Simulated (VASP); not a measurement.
Write the native input for VASP 6.6.1 that does the following.

```yaml
Task: single point
Functional: r2SCAN
Potentials_or_basis: VASP PAW PBE potentials, release 64 (Bi_d, Ba_sv, Sb)
Cutoff: 520 eV
k_mesh: 3 × 4 × 3, shifted
Occupations: fermi-dirac, width 0.1 eV
Spin: no spin polarisation
Dipole_correction: no
Further_INCAR_settings: ALGO = Normal; EDIFF = 1e-07; NBANDS = 30
```

Ba2BiSb2:

```
CELL_PARAMETERS angstrom
-2.48287 3.92125 5.05197
4.82817 0.02584 -0.08680
2.52423 3.82675 -4.95852
ATOMIC_POSITIONS crystal
Bi 0.99469 0.01912 0.00556
Ba 0.70218 0.23514 0.27575
Ba 0.28503 0.80974 0.71525
Sb 0.67221 0.48499 0.72387
Sb 0.29229 0.50569 0.28492
```

One way to write it, as run:

POSCAR

```
Ba2BiSb2
1.0
   -2.4828653100      3.9212495400      5.0519686700
    4.8281717200      0.0258436100     -0.0867999900
    2.5242339600      3.8267480900     -4.9585156700
Bi Ba Sb
1 2 2
Direct
    0.9946930000      0.0191220000      0.0055640000
    0.7021850000      0.2351400000      0.2757470000
    0.2850350000      0.8097440000      0.7152470000
    0.6722100000      0.4849880000      0.7238670000
    0.2922850000      0.5056890000      0.2849180000
```

INCAR.step1

```
SYSTEM = Ba2BiSb2
PREC = Accurate
ENCUT = 520
ISMEAR = -1
SIGMA = 0.1
LREAL = .False.
LASPH = .True.
NELM = 100
NBANDS = 30
GGA = PE
ALGO = Normal
EDIFF = 1E-4
LWAVE = .True.
LCHARG = .False.
```

INCAR.step2

```
SYSTEM = Ba2BiSb2
PREC = Accurate
ENCUT = 520
EDIFF = 1E-7
ISMEAR = -1
SIGMA = 0.1
LREAL = .False.
LASPH = .True.
NELM = 100
ALGO = Normal
ISIF = 2
LWAVE = .False.
LCHARG = .True.
METAGGA = R2SCAN
LMIXTAU = .True.
LELF = .True.
LVHAR = .True.
NBANDS = 30
ISTART = 1
```

KPOINTS

```
Automatic mesh
0
Gamma
  3 4 3
  0.5 0.5 0
```

Potentials or basis: VASP PAW PBE potentials, release 64 (Bi_d, Ba_sv, Sb).

The run is started by

```sh
$ cat potpaw_PBE.64/Bi_d/POTCAR potpaw_PBE.64/Ba_sv/POTCAR potpaw_PBE.64/Sb/POTCAR > POTCAR
$ cp INCAR.step1 INCAR
$ mpirun -np 1 vasp_std > vasp.out
$ cp INCAR.step2 INCAR
$ mpirun -np 1 vasp_std > vasp.out
```

Results of the run:

- Pressure: 1.1 GPa
- Largest force: 0.929 eV/Å
- Band gap on the k mesh: zero (an odd number of electrons rules out a gap without spin polarisation)

Caveat: the k points lie up to 0.37 Å⁻¹ apart, too coarse for converged energies and pressures of a metal; the PAW data sets were made with another functional, which shifts forces and pressure a little; spin-orbit coupling is left out, which moves the levels of the heavy elements.

It took 8.5 min on 1 thread of AMD EPYC 7R13 Processor (Zen 3), with other jobs on the host, peak memory 0.35 GiB.
